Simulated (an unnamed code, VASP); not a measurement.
**Sn in VASP and in the unnamed code**

INCAR

```
SYSTEM = Sn
PREC = Accurate
ENCUT = 600
EDIFF = 1E-6
ISMEAR = 0
SIGMA = 0.1
LREAL = .False.
LASPH = .True.
NELM = 100
ALGO = Fast
ISIF = 3
LWAVE = .False.
LCHARG = .False.
GGA = PE
IBRION = 2
NSW = 90
EDIFFG = -0.04
```

KPOINTS

```
regular mesh
0
Gamma
  4 6 4
  0 0 0
```

Contents of POSCAR:

```
Sn
1.0
    4.8427023583      0.0000000000      0.0000000000
    0.0000000000      3.3753216338      0.0000000000
    0.0000000000      0.0000000000      5.4251744534
Sn
2
Direct
    0.2500000000      0.5000000000      0.9778800000
    0.7500000000      0.5000000000      0.0221200000
```

Input for the unnamed code:

```yaml
crystal:
  lattice:
    - [4.8427023583, 0.0, 0.0]
    - [0.0, 3.3753216338, 0.0]
    - [0.0, 0.0, 5.4251744534]
  atoms:
    - { symbol: Sn, position: [0.25, 0.5, 0.97788] }
    - { symbol: Sn, position: [0.75, 0.5, 0.02212] }
basis:
  ecutwfc: 420
kpoints:
  mp_grid: { grid: [4, 6, 4] }
hamiltonian:
  xc: pbe
scf:
  occupations: { method: gaussian, width: 0.1 }
  lower_state_search: "off"
output:
  forces: true
  stress: true
  eigenvalues: true
relax:
  adjacent_minimum: "off"
  f_tol: 0.04
  max_steps: 70
  cell: { stress_tol: 0.4 }
```

Alike in both runs: task relaxation of cell and atoms; functional PBE; k mesh 4 × 6 × 4; occupations gaussian, width 0.1 eV; no spin polarisation.

|  | VASP | unnamed code |
| --- | --- | --- |
| version | VASP 6.6.1 | unnamed code |
| potentials or method | VASP PAW PBE potentials, release 64 (Sn_d), cutoff 600 eV | scalar-relativistic, plane waves, PAW |
| valence electrons in the cell | 28 | 28 |

VASP gave:

```
gap on the k mesh at the Fermi level, each at its own relaxed structure (eV) : none
relaxed volume (Å³/atom)                                                     : 30.13
relaxed cell length with the largest relative difference (Å)                 : 6.478
```

Task: Estimate the unnamed code's values.

Result: gap on the k mesh at the Fermi level, each at its own relaxed structure (eV): none; relaxed volume (Å³/atom): 29.85; relaxed cell length with the largest relative difference (Å): 4.472.

A gap of «none» marks a metal or a gap that the smearing closes. One of these differences is far larger than is usual between the two programs; its cause wasn't traced.

Noted on VASP's run: the volume moved by over 15 %.
